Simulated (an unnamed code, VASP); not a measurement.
# One calculation of TaN, two programs

```
Ta N
1.0
     5.19600    0.02598    0.02598
    -2.57550    4.48688    0.00951
     0.01456    0.01456    2.91100
Ta N
3 3
Direct
  0.33333 0.66667 0.50000
  0.66667 0.33333 0.50000
  0.00000 0.00000 0.00000
  0.39285 0.00000 0.00000
  0.60715 0.60715 0.00000
  0.00000 0.39285 0.00000
```

Change from the starting cell: equal xy, yz and zx shear strains of +1 %.

Alike in both runs: task single point; functional PBE; k mesh 6 × 6 × 9; occupations fermi-dirac, width 0.01 eV; no spin polarisation.

|  | VASP | unnamed code |
| --- | --- | --- |
| version | VASP 6.6.1 | unnamed code |
| potentials or method | VASP PAW PBE potentials, release 64 (Ta_pv, N), cutoff 520 eV | all-electron LAPW, scalar-relativistic |

The unnamed code gave:

| Property | Result |
| --- | --- |
| pressure (GPa) | 5.1 |
| traceless stress, the component that is largest in VASP (GPa) | -1.92 |
| rms of the force components (eV/Å) | 0.054 |

Task: Estimate VASP's values.

Result: Pressure (GPa): 5.8; traceless stress, the component that is largest in VASP (GPa): -1.93; rms of the force components (eV/Å): 0.058.

Atom by atom the forces differ by 0.008 eV/Å (rms over components). The unnamed code ran all-electron here, and VASP with PAW potentials.

Neither program's run includes spin-orbit coupling.

Time and hardware:

|  | VASP | unnamed code |
| --- | --- | --- |
| wall time | not given | 5.4 min |
| run on | 1 core | 2 threads |
| processor | Intel Xeon Platinum 8175M (Skylake/Cascade Lake) | Intel Xeon 6975P-C (Granite Rapids) |
| launch command | `mpirun -np 1 vasp_std > vasp.out` | `dft run input.yaml --threads 2 --pin off --max-ram 6144MiB --backend cpu --events-out ev --progress --plain --runs-dir out` |

Each run was timed once on a host shared with other jobs, which can slow it. A time includes anything else that the run computed. The unnamed code was a development build. These times show the scale of the cost.
